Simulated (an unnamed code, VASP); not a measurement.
**Si3As2 in VASP and in the unnamed code**

```
Si As
1.0
     2.42102   -4.44381    0.00000
     2.42102    4.44381    0.00000
     0.00000    0.00000    5.28857
Si As
3 2
Direct
  0.00000 0.50000 0.50000
  0.50000 0.00000 0.50000
  0.50000 0.50000 0.00000
  0.00000 0.00000 0.00000
  0.00000 0.00000 0.50000
```

Alike in both runs: functional PBE; k mesh 10 × 10 × 8; occupations gaussian, width 0.1 eV; no spin polarisation.

The unnamed code relaxed the structure, and its values are those at the end. VASP's run is a single point on that final structure, the one shown.

|  | VASP | unnamed code |
| --- | --- | --- |
| version | VASP 6.6.1 | unnamed code |
| potentials or method | VASP PAW PBE potentials, release 64 (Si, As) | scalar-relativistic, plane waves, PAW |
| plane-wave cutoff (eV) | 520 | 420 |
| valence electrons in the cell | 22 | 42 |

The unnamed code gave:

| Quantity | Value |
| --- | --- |
| gap on the k mesh at the Fermi level (eV) | none |
| pressure (GPa) | 0.0 |

Question: Estimate VASP's values.

Answer: gap on the k mesh at the Fermi level (eV): none; pressure (GPa): 0.1.

A gap of «none» marks a metal or a gap that the smearing closes. With one functional, cell and mesh, what is left measures potentials, basis and numerics. VASP's potentials hold 22 valence electrons a cell and the unnamed code's 42, so a difference there can come from the potentials and not from the codes.

How long it took:

|  | VASP | unnamed code |
| --- | --- | --- |
| wall time | not given | 238 s |
| run on | 1 core | 1 thread |
| processor | Intel Xeon Platinum 8488C (Sapphire Rapids) | Intel Xeon at 2.7 GHz |
| launch command | `mpirun -np 1 vasp_std > vasp.out` | `dft run input.yaml --threads 1 --pin off --max-ram 2560MiB --backend cpu --events-out ev --progress --plain --runs-dir out` |

Each run was timed once on a host shared with other jobs, which can slow it. The unnamed code's time covers its whole relaxation, of 6 steps. The unnamed code was a development build.
